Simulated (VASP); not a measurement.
Wanted: the native input for a VASP 6.6.1 run.

```
Task                   : relaxation of cell and atoms
Functional             : PBE
Dispersion             : D3(BJ)
Potentials or basis    : VASP PAW PBE potentials, release 64 (Al)
Cutoff                 : 500 eV
k mesh                 : 18 × 18 × 18
Occupations            : gaussian, width 0.1 eV
Spin                   : no spin polarisation
Dipole correction      : no
Further INCAR settings : ALGO = Normal; EDIFF = 1e-07; IBRION = 2; EDIFFG = -0.002; NSW = 100; ISIF = 3
```

The structure of Al lies in POSCAR:

```
Al
1.0
    0.0000000000      2.0100000000      2.0100000000
    2.0100000000      0.0000000000      2.0100000000
    2.0100000000      2.0100000000      0.0000000000
Al
1
Direct
    0.0000000000      0.0000000000      0.0000000000
```

The input as run:

INCAR

```
SYSTEM = Al
ALGO = Normal ; EDIFF = 1E-7
EDIFFG = -0.002 ; ENCUT = 500
GGA = PE ; GGA_COMPAT = .FALSE.
IBRION = 2 ; ISIF = 3
ISMEAR = 0 ; IVDW = 12
LASPH = .TRUE. ; LCHARG = .FALSE.
LREAL = .FALSE. ; LWAVE = .FALSE.
NELM = 120 ; NELMIN = 4
NSW = 100 ; PREC = Accurate
SIGMA = 0.1
```

KPOINTS

```
k-points
0
G
  18 18 18
  0 0 0
```

Potentials or basis: VASP PAW PBE potentials, release 64 (Al).

Command:

```sh
$ cat potpaw_PBE.64/Al/POTCAR > POTCAR
$ mpirun -np 1 vasp_std > vasp.out
```

Results of the run:

The relaxed volume is 15.78 Å³/atom. The relaxed cell is a = 2.815 Å, b = 2.815 Å, c = 2.815 Å, α = 60.00°, β = 60.00°, γ = 60.00°. The space group after relaxing (to 0.1 Å) is Fm-3m (No. 225) and the energy gained by relaxing is 3.4 meV/atom. The ionic steps are 3. The pressure after relaxing is 0.0 GPa and the band gap on the k mesh is zero (an odd number of electrons rules out a gap without spin polarisation). The dispersion energy per atom is -0.352 eV.

Wall time 19 s on 1 thread of Intel Xeon 8481C, on a shared host, peak memory 0.15 GiB.
